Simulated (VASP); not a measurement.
# Sb2S3 (Pnma) in VASP: single point with r2SCAN

Aim: the single point of Sb2S3 with r2SCAN.

All numbers are computed with VASP 6.6.1; they aren't measurements. Logs are shortened: lines on timing, memory, paths and dates and some standing lists are left out, and cuts for length are marked.

## 1. The cell of the first run

The structure is orthorhombic, space group Pnma (No. 62). The conventional cell has a = 11.474 Å, b = 3.842 Å, c = 11.206 Å, α = 90.00°, β = 90.00°, γ = 90.00°. Sb (site symmetry m) has 7 S at 2.47 to 3.42 Å within 3.5 Å. Sb (site symmetry m) has 6 S at 2.53 to 3.16 Å within 3.3 Å. Within 3.9 Å of S (site symmetry m) lie 5 Sb at 2.54 to 3.42 Å and 8 S at 3.44 to 3.84 Å. S (site symmetry m) has 5 Sb at 2.47 to 3.12 Å within 3.3 Å. Within 3.3 Å of S (site symmetry m) lie 3 Sb at 2.53 to 2.68 Å.

## 2. Single point, r2SCAN

POSCAR reads:

```
Sb2S3
1.0
   11.4742503611      0.0000000000      0.0000000000
    0.0000000000      3.8416509770      0.0000000000
    0.0000000000      0.0000000000     11.2061015322
Sb S
8 12
Direct
    0.8524507075      0.7500000000      0.4651344503
    0.1475492925      0.2500000000      0.5348655497
    0.6475492925      0.2500000000      0.9651344503
    0.3524507075      0.7500000000      0.0348655497
    0.9711746733      0.2500000000      0.1734027053
    0.0288253267      0.7500000000      0.8265972947
    0.5288253267      0.7500000000      0.6734027053
    0.4711746733      0.2500000000      0.3265972947
    0.8759922947      0.7500000000      0.0609187025
    0.1240077053      0.2500000000      0.9390812975
    0.6240077053      0.2500000000      0.5609187025
    0.3759922947      0.7500000000      0.4390812975
    0.0495693771      0.7500000000      0.3774422728
    0.9504306229      0.2500000000      0.6225577272
    0.4504306229      0.2500000000      0.8774422728
    0.5495693771      0.7500000000      0.1225577272
    0.2952777587      0.2500000000      0.1909133329
    0.7047222413      0.7500000000      0.8090866671
    0.2047222413      0.7500000000      0.6909133329
    0.7952777587      0.2500000000      0.3090866671
```

INCAR.step1 reads:

```
SYSTEM = Sb2S3
ALGO = Normal ; EDIFF = 1E-5
ENCUT = 550 ; GGA = PE
GGA_COMPAT = .False. ; ISMEAR = 0
LASPH = .True. ; LCHARG = .False.
LREAL = .False. ; LWAVE = .True.
NBANDS = 72 ; NELM = 120
PREC = Accurate ; SIGMA = 0.01
```

INCAR.step2 reads:

```
SYSTEM = Sb2S3
ALGO = Normal ; EDIFF = 1E-6
ENCUT = 550 ; GGA_COMPAT = .False.
ISIF = 2 ; ISMEAR = 0
ISTART = 1 ; LASPH = .True.
LCHARG = .False. ; LMIXTAU = .True.
LREAL = .False. ; LWAVE = .False.
METAGGA = R2SCAN ; NBANDS = 72
NELM = 120 ; PREC = Accurate
SIGMA = 0.01
```

KPOINTS reads:

```
k-points
0
Gamma
  2 6 2
  0 0 0
```

Potentials or basis: VASP PAW PBE potentials, release 64 (Sb, S).

On the command line:

```console
> cat potpaw_PBE.64/Sb/POTCAR potpaw_PBE.64/S/POTCAR > POTCAR
> cp INCAR.step1 INCAR
> mpirun -np 1 vasp_std > vasp.out
> cp INCAR.step2 INCAR
> mpirun -np 1 vasp_std > vasp.out
```

OUTCAR:

```text
SYSTEM = Sb2S3
   EDIFF = 1E-6
   ENCUT = 550
   ISIF = 2
   ISMEAR = 0
   ISTART = 1
   LASPH = .True.
   LREAL = .False.
   METAGGA = R2SCAN
   NELM = 120
   PREC = Accurate

 ion  position               nearest neighbor table
   1  0.852  0.750  0.465-  13 2.47  20 2.68  20 2.68  14 2.84  14 2.84
   2  0.148  0.250  0.535-  14 2.47  19 2.68  19 2.68  13 2.84  13 2.84
   3  0.648  0.250  0.965-  15 2.47  18 2.68  18 2.68  16 2.84  16 2.84
   4  0.352  0.750  0.035-  16 2.47  17 2.68  17 2.68  15 2.84  15 2.84
   5  0.971  0.250  0.173-  20 2.53   9 2.54   9 2.54  13 3.12  13 3.12  10 3.16
   6  0.029  0.750  0.827-  19 2.53  10 2.54  10 2.54  14 3.12  14 3.12   9 3.16
   7  0.529  0.750  0.673-  18 2.53  11 2.54  11 2.54  15 3.12  15 3.12  12 3.16
   8  0.471  0.250  0.327-  17 2.53  12 2.54  12 2.54  16 3.12  16 3.12  11 3.16
   9  0.876  0.750  0.061-   5 2.54   5 2.54   6 3.16
  10  0.124  0.250  0.939-   6 2.54   6 2.54   5 3.16
  11  0.624  0.250  0.561-   7 2.54   7 2.54   8 3.16
  12  0.376  0.750  0.439-   8 2.54   8 2.54   7 3.16
  13  0.050  0.750  0.377-   1 2.47   2 2.84   2 2.84   5 3.12   5 3.12
  14  0.950  0.250  0.623-   2 2.47   1 2.84   1 2.84   6 3.12   6 3.12
  15  0.450  0.250  0.877-   3 2.47   4 2.84   4 2.84   7 3.12   7 3.12
  16  0.550  0.750  0.123-   4 2.47   3 2.84   3 2.84   8 3.12   8 3.12
  17  0.295  0.250  0.191-   8 2.53   4 2.68   4 2.68
  18  0.705  0.750  0.809-   7 2.53   3 2.68   3 2.68
  19  0.205  0.750  0.691-   6 2.53   2 2.68   2 2.68
  20  0.795  0.250  0.309-   5 2.53   1 2.68   1 2.68

  LATTYP: Found a simple orthorhombic cell.
 ALAT       =     3.8416509770
 B/A-ratio  =     2.9170014661
 C/A-ratio  =     2.9868018802

  Lattice vectors:

 A1 = (   0.0000000000,   3.8416509770,   0.0000000000)
 A2 = (   0.0000000000,   0.0000000000,  11.2061015322)
 A3 = (  11.4742503611,   0.0000000000,   0.0000000000)

Analysis of symmetry for initial positions (statically):
=====================================================================
 Subroutine PRICEL returns:
 Original cell was already a primitive cell.

 Routine SETGRP: Setting up the symmetry group for a
 simple orthorhombic supercell.

 Subroutine GETGRP returns: Found  8 space group operations
 (whereof  2 operations were pure point group operations)
 out of a pool of  8 trial point group operations.

The static configuration has the point symmetry S_2 .
 The point group associated with its full space group is D_2h.

Analysis of symmetry for dynamics (positions and initial velocities):
=====================================================================
 Subroutine PRICEL returns:
 Original cell was already a primitive cell.

 Routine SETGRP: Setting up the symmetry group for a
 simple orthorhombic supercell.

 Subroutine GETGRP returns: Found  8 space group operations
 (whereof  2 operations were pure point group operations)
 out of a pool of  8 trial point group operations.

The dynamic configuration has the point symmetry S_2 .
 The point group associated with its full space group is D_2h.

 Subroutine INISYM returns: Found  8 space group operations
 (whereof  2 operations are pure point group operations),
 and found     1 'primitive' translations

----------------------------------------------------------------------------------------

                                     Primitive cell

  volume of cell :     493.9657

  direct lattice vectors                    reciprocal lattice vectors
    11.474250361  0.000000000  0.000000000     0.087151663  0.000000000  0.000000000
     0.000000000  3.841650977  0.000000000     0.000000000  0.260304751  0.000000000
     0.000000000  0.000000000 11.206101532     0.000000000  0.000000000  0.089237100

  length of vectors
    11.474250361  3.841650977 11.206101532     0.087151663  0.260304751  0.089237100

  position of ions in fractional coordinates (direct lattice)
     0.852450707  0.750000000  0.465134450
     0.147549293  0.250000000  0.534865550
     0.647549293  0.250000000  0.965134450
     0.352450707  0.750000000  0.034865550
     0.971174673  0.250000000  0.173402705
     0.028825327  0.750000000  0.826597295
[... 12 lines left out ...]
     0.204722241  0.750000000  0.690913333
     0.795277759  0.250000000  0.309086667

  ion indices of the primitive-cell ions
   primitive index   ion index
                 1           1
                 2           2
                 3           3
                 4           4
                 5           5
                 6           6
[... 12 lines left out ...]
                19          19
                20          20

----------------------------------------------------------------------------------------

 KPOINTS: k-points

Automatic generation of k-mesh.
 Grid dimensions read from file:
 generate k-points for:    2    6    2

 Generating k-lattice:

  Cartesian coordinates                     Fractional coordinates (reciprocal lattice)
     0.043575831  0.000000000  0.000000000     0.500000000  0.000000000  0.000000000
     0.000000000  0.043384125  0.000000000     0.000000000  0.166666667  0.000000000
     0.000000000  0.000000000  0.044618550     0.000000000  0.000000000  0.500000000

  Length of vectors
     0.043575831  0.043384125  0.044618550

  Shift w.r.t. Gamma in fractional coordinates (k-lattice)
     0.000000000  0.000000000  0.000000000

 Subroutine IBZKPT returns following result:
 ===========================================

 Found     16 irreducible k-points:

 Following reciprocal coordinates:
            Coordinates               Weight
  0.000000  0.000000  0.000000      1.000000
  0.500000  0.000000  0.000000      1.000000
  0.000000  0.166667  0.000000      2.000000
  0.500000  0.166667  0.000000      2.000000
  0.000000  0.333333  0.000000      2.000000
  0.500000  0.333333  0.000000      2.000000
[... 8 lines left out ...]
  0.000000  0.500000  0.500000      1.000000
  0.500000  0.500000  0.500000      1.000000
   k-points           NKPTS =     16   k-points in BZ     NKDIM =     16   number of bands    NBANDS=     72
   number of dos      NEDOS =    301   number of ions     NIONS =     20
   total plane-waves  NPLWV = 243000
   dimension x,y,z NGX =    90 NGY =   30 NGZ =   90
   dimension x,y,z NGXF=   180 NGYF=   60 NGZF=  180
   ions per type =               8  12
   NGX,Y,Z   is equivalent  to a cutoff of  13.04, 12.98, 13.35 a.u.
   NGXF,Y,Z  is equivalent  to a cutoff of  26.08, 25.96, 26.70 a.u.
 SYSTEM =  Sb2S3
   PREC   = accura    normal or accurate (medium, high low for compatibility)
   ISTART =      1    job   : 0-new  1-cont  2-samecut
   ICHARG =      0    charge: 1-file 2-atom 10-const
   ISPIN  =      1    spin polarized calculation?
   LNONCOLLINEAR =      F non collinear calculations
   LSORBIT =      F    spin-orbit coupling
   LASPH  =      T    aspherical Exc in radial PAW
   ENCUT  =  550.0 eV  40.42 Ry    6.36 a.u.  21.94  7.35 21.43*2*pi/ulx,y,z
   NELM   =    120;   NELMIN=  2; NELMDL=  0     # of ELM steps
   EDIFF  = 0.1E-05   stopping-criterion for ELM
   LREAL  =      F    real-space projection
   EDIFFG = 0.1E-04   stopping-criterion for IOM
   NSW    =      0    number of steps for IOM
   IBRION =     -1    ionic relax: 0-MD 1-quasi-New 2-CG
   NFREE  =      0    steps in history (QN), initial steepest desc. (CG)
   ISIF   =      2    stress and relaxation
   ISYM   =      2    0-nonsym 1-usesym 2-fastsym
   POTIM  = 0.5000    time-step for ionic-motion
   TEBEG  =    0.0;   TEEND  =   0.0 temperature during run
   PSTRESS=    0.0 pullay stress
   NELECT =     112.0000    total number of electrons
   NUPDOWN=      -1.0000    fix difference up-down
   EMIN   =  10.00;   EMAX   =-10.00  energy-range for DOS
   EFERMI =   0.00;   METHOD = LEGACY
   ISMEAR =     0;   SIGMA  =   0.01  broadening in eV -4-tet -1-fermi 0-gaus
   EFERMI_NEDOS =   21; number of points for ismear=-14 and -15
   IALGO  =     38    algorithm
   IMIX   =      4    mixing-type and parameters
     AMIX     =   0.40;   BMIX     =  1.00
     AMIX_MAG =   1.60;   BMIX_MAG =  1.00
  volume/ion in A,a.u.               =      24.70       166.67
  Fermi-wavevector in a.u.,A,eV,Ry     =   0.998271  1.886459 13.558825  0.996546
  Thomas-Fermi vector in A             =   2.130484
   LORBIT       =      0    0 simple, 1 ext, 2 COOP (PROOUT), +10 PAW based schemes
   METAGGA = R2SCAN    functional components
   LHFCALC =     F    Hartree Fock is set to
   AEXX    =    0.0000 exact exchange contribution
   IVDW    =     0    specifies the selected vdW correction
   LEPSILON=     F    determine dielectric tensor
   LRPA    =     F    only Hartree local field effects (RPA)
 non-spin polarized calculation
 Gauss-broadening in eV      SIGMA  =   0.01
  energy-cutoff  :      550.00
  volume of cell :      493.97
 maximum number of plane-waves:     14520
 NGX is ok and might be reduce to    90

 number of electron     111.9999989 magnetization

 Free energy of the ion-electron system (eV)
  ---------------------------------------------------
  ext. energy  EPLUGINS =         0.00000000
  ---------------------------------------------------
  free energy    TOTEN  =      -307.71859339 eV

  energy without entropy =     -307.71859339  energy(sigma->0) =     -307.71859339

 E-fermi :   5.0151     XC(G=0):  -9.8147

 val. band max:        4.9629606291   @ k =   0.0000   0.0000   0.0000
 cond. band min:       6.4347945306   @ k =   0.0000   0.0000   0.5000
 fundamental gap:      1.4718339015
 Fermi energy:         5.0151034399

 k-point     1 :       0.0000    0.0000    0.0000
  band No.  band energies     occupation
      1      -9.9937      2.00000
      2      -9.7526      2.00000
      3      -9.2665      2.00000
      4      -9.1604      2.00000
      5      -9.0396      2.00000
      6      -8.8444      2.00000
[... 60 lines left out ...]
     67       7.9325      0.00000
     68       8.1373      0.00000
[... 1063 lines left out ...]
     67       8.6418      0.00000
     68       8.6418      0.00000
 [bands above 68 left out]

------------------------ aborting loop because EDIFF is reached ----------------------------------------

  FORCE on cell =-STRESS in cart. coord.  units (eV):
  Direction    XX          YY          ZZ          XY          YZ          ZX
  --------------------------------------------------------------------------------------
  -------------------------------------------------------------------------------------
  Total        2.7242881      2.2147791      2.4038645      0.0000000      0.0000000      0.0000000
  in kB        8.8362264      7.1836343      7.7969328      0.0000000      0.0000000      0.0000000
  external PRESSURE =       7.9389312 kB  Pullay stress =       0.0000000 kB

 VOLUME and BASIS-vectors are now :
 -----------------------------------------------------------------------------
  energy-cutoff  :      550.00
  volume of cell :      493.97
      direct lattice vectors                 reciprocal lattice vectors
    11.474250361  0.000000000  0.000000000     0.087151663  0.000000000  0.000000000
     0.000000000  3.841650977  0.000000000     0.000000000  0.260304751  0.000000000
     0.000000000  0.000000000 11.206101532     0.000000000  0.000000000  0.089237100

 POSITION                                       TOTAL-FORCE (eV/Angst)
 -----------------------------------------------------------------------------------
      9.78123      2.88124      5.21234         0.017983      0.000000     -0.008622
      1.69302      0.96041      5.99376        -0.017983      0.000000      0.008622
      7.43014      0.96041     10.81539        -0.017983      0.000000     -0.008622
      4.04411      2.88124      0.39071         0.017983     -0.000000      0.008622
     11.14350      0.96041      1.94317        -0.016219      0.000000      0.010745
      0.33075      2.88124      9.26293         0.016219     -0.000000     -0.010745
[... 12 lines left out ...]
      2.34903      2.88124      7.74244        -0.026363      0.000000     -0.019069
      9.12522      0.96041      3.46366         0.026363      0.000000      0.019069
 -----------------------------------------------------------------------------------
    total drift:                                0.000000      0.000000      0.000000

  FREE ENERGIE OF THE ION-ELECTRON SYSTEM (eV)
  ---------------------------------------------------
  free  energy   TOTEN  =      -307.7185933853 eV

  energy  without entropy=     -307.7185933853  energy(sigma->0) =     -307.71859339
```

Run time: 50 min. Hardware: 1 thread of Oxide Virtual Turin-like, shared host; peak memory 0.84 GiB.

Results:

| Item | Value |
| --- | --- |
| Free energy | -307.7186 eV |
| Pressure | 0.8 GPa |
| Largest force | 0.033 eV/Å |
| Band gap on the k mesh | 1.47 eV (least direct gap 1.60 eV) |

Forces in eV/Å, atoms in the order of the input:
```
Sb   0.018  0.000 -0.009
Sb  -0.018  0.000  0.009
Sb  -0.018  0.000 -0.009
Sb   0.018  0.000  0.009
Sb  -0.016  0.000  0.011
Sb   0.016  0.000 -0.011
Sb   0.016  0.000  0.011
Sb  -0.016  0.000 -0.011
S    0.010  0.000  0.003
S   -0.010  0.000 -0.003
S   -0.010  0.000  0.003
S    0.010  0.000 -0.003
S   -0.004  0.000  0.009
S    0.004  0.000 -0.009
S    0.004  0.000  0.009
S   -0.004  0.000 -0.009
S    0.026  0.000 -0.019
S   -0.026  0.000  0.019
S   -0.026  0.000 -0.019
S    0.026  0.000  0.019
```

Stress tensor (GPa, compression positive):
```
0.88 0.00 0.00
0.00 0.72 0.00
0.00 0.00 0.78
```

Caveat: the PAW data sets were made with another functional, which shifts forces and pressure a little; spin-orbit coupling is left out, which moves the levels of the heavy elements.
